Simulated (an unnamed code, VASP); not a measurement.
**C: VASP beside the unnamed code**

```
C
1.0
     0.00000    1.85133    1.76520
     1.85133    0.00000    1.76520
     1.85133    1.85133    0.00000
C
2
Direct
  0.00000 0.00000 0.00000
  0.25000 0.25000 0.25000
```

Change from the starting cell: epitaxial_xy strain +4.0%.

Alike in both runs: task single point; functional HSE06; k mesh 8 × 8 × 8; no spin polarisation.

|  | VASP | unnamed code |
| --- | --- | --- |
| version | VASP 6.6.1 | unnamed code |
| potentials or method | VASP PAW PBE potentials, release 64 (C) | plane waves, PAW |
| plane-wave cutoff (eV) | 520 | 420 |
| occupations | gaussian, width 0.01 eV | fixed |
| valence electrons in the cell | 8 | 8 |

The unnamed code gave:

* gap on the k mesh at the Fermi level (eV): 3.93
* pressure (GPa): -33.3
* traceless stress, the component that is largest in VASP (GPa): 27.62

Problem. Estimate VASP's values.

Solution. gap on the k mesh at the Fermi level (eV): 3.92; pressure (GPa): -32.7; traceless stress, the component that is largest in VASP (GPa): 27.61.

Both programs put the cell under strong tension, so it lies far from rest at this level. The unnamed code's warnings: stress exchange threshold loose, stress scf threshold loose.

Noted on VASP's run: the cell as given lies far from equilibrium.

Run times:

|  | VASP | unnamed code |
| --- | --- | --- |
| wall time | not given | 14 s |
| run on | 1 core | 2 threads |
| processor | AMD EPYC 9R45 (Zen 5) | AMD EPYC 7R13 (Zen 3) |
| GPUs | none | 1 NVIDIA H100 GPU |
| launch command | `mpirun -np 1 vasp_std > vasp.out` | not recorded |

Each time is that of a single run on a host shared with other jobs, which can slow it. A run may also have computed things that aren't shown. The unnamed code was a development build. These times show the scale of the cost.
